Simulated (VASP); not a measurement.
## ZrC: relaxation of cell and atoms with BLYP+D4

Crystal: ZrC.

```
CELL_PARAMETERS angstrom
0.00000 2.36500 2.36500
2.36500 0.00000 2.36500
2.36500 2.36500 0.00000
ATOMIC_POSITIONS crystal
Zr 0.50000 0.50000 0.50000
C 0.00000 0.00000 0.00000
```

```
Program                : VASP 6.6.1
Task                   : relaxation of cell and atoms
Functional             : BLYP
Dispersion             : D4
Potentials or basis    : VASP PAW PBE potentials, release 64 (Zr_sv, C)
Cutoff                 : 600 eV
k mesh                 : 10 × 10 × 10
Occupations            : fermi-dirac, width 0.05 eV
Spin                   : no spin polarisation
Dipole correction      : no
Further INCAR settings : ALGO = Normal; EDIFF = 1e-07; IBRION = 2; EDIFFG = -0.01; NSW = 60; ISIF = 3
```

The relaxed volume is 13.13 Å³/atom and the relaxed cell is a = 3.336 Å, b = 3.336 Å, c = 3.336 Å, α = 60.00°, β = 60.00°, γ = 60.00°. The space group after relaxing (to 0.1 Å) is Fm-3m (No. 225). The energy gained by relaxing is 0.5 meV/atom, the ionic steps are 3 and the pressure after relaxing is 0.0 GPa. The band gap on the k mesh is zero (bands 8 and 9 overlap by 1.22 eV) and the dispersion energy per atom is -0.459 eV.

Step by step:
```csv
step,energy change (eV),largest force (eV/Å),pressure (GPa),volume (Å³)
1,0.0000,0.0000,-1.65,26.46
2,0.0015,0.0000,2.67,25.94
3,-0.0011,0.0000,-0.01,26.25
```

Final structure:
```
Zr C
1.0
     0.00000    2.35892    2.35892
     2.35892    0.00000    2.35892
     2.35892    2.35892    0.00000
Zr C
1 1
Direct
  0.50000 0.50000 0.50000
  0.00000 0.00000 0.00000
```

Levels at points of the mesh, in eV from the Fermi level:
| k point | band 5 | band 6 | band 7 | band 8 | band 9 | band 10 | band 11 | band 12 |
| --- | --- | --- | --- | --- | --- | --- | --- | --- |
| (0.00, 0.00, 0.00) | -11.17 | 0.88 | 0.88 | 0.88 | 1.08 | 1.08 | 1.08 | 2.72 |
| (0.50, 0.00, 0.00) | -8.24 | -5.12 | -2.91 | -2.91 | 4.32 | 4.32 | 5.16 | 6.84 |
| (0.50, 0.50, 0.00) | -10.09 | -1.96 | -1.61 | 0.04 | 0.04 | 4.28 | 5.42 | 5.42 |

It took 2 min on 1 thread of Intel Xeon 8259CL (shared host), peak memory 0.18 GiB.

Caveat: the PAW data sets were made with another functional, which shifts forces and pressure a little.
